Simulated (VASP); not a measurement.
La2Cu2Se2O3: single point with PBE

La2Cu2Se2O3:

```
La Cu O Se
1.0
     0.00000    4.09468    0.00000
     4.09468    0.00000    0.00000
     2.04734    2.04734   -9.26848
La Cu O Se
2 2 3 2
Cartesian
  4.0947 4.0947 -5.8681
  2.0473 2.0473 -3.4004
  2.0473 0.0000 0.0000
  0.0000 2.0473 0.0000
  4.0947 2.0473 -4.6342
  2.0473 4.0947 -4.6342
  2.0473 2.0473 0.0000
  2.0473 2.0473 -7.5045
  4.0947 4.0947 -1.7640
```

| Quantity | Value |
| --- | --- |
| Program | VASP 6.6.1 |
| Task | single point |
| Functional | PBE |
| Potentials or basis | VASP PAW PBE potentials, release 64 (La, Cu, O, Se) |
| Cutoff | 520 eV |
| k mesh | 5 × 5 × 5 |
| Occupations | tetrahedron |
| Spin | no spin polarisation |
| Dipole correction | no |
| Further INCAR settings | ALGO = Normal; EDIFF = 1e-07; NBANDS = 47 |

The pressure is -1.0 GPa and the largest force is 0.043 eV/Å. The band gap on the k mesh is zero (bands 37 and 38 overlap by 0.43 eV).

Forces on the atoms (eV/Å):
```
La   0.000  0.000 -0.042
La   0.000  0.000  0.042
Cu   0.000  0.000  0.000
Cu   0.000  0.000  0.000
O    0.000  0.000  0.000
O    0.000  0.000  0.000
O    0.000  0.000  0.000
Se   0.000  0.000 -0.043
Se   0.000  0.000  0.043
```

Stress tensor (GPa, compression positive):
```
-0.92  0.00  0.00
 0.00 -0.92  0.00
 0.00  0.00 -1.14
```

Levels at points of the mesh, in eV from the Fermi level:
```
           k point  band 35  band 36  band 37  band 38  band 39  band 40
(0.00, 0.00, 0.00)    -0.89    -0.49    -0.04    -0.04     2.35     2.64
```

It took 6.6 min on 1 thread of Intel(R) Xeon(R) Platinum 8488C (Sapphire Rapids) (shared host), peak memory 0.33 GiB.

Caveat: semilocal functionals underestimate gaps, and a narrow one can read as zero; spin-orbit coupling is left out, which moves the levels of the heavy elements; semilocal functionals often make such compounds metallic where correlation or magnetic order opens a gap, which also shifts bond lengths; tetrahedron occupations give inexact forces and stress in metals. With open d or f shells a metallic result of PBE can be an artefact of self-interaction; +U or a hybrid may open a gap.
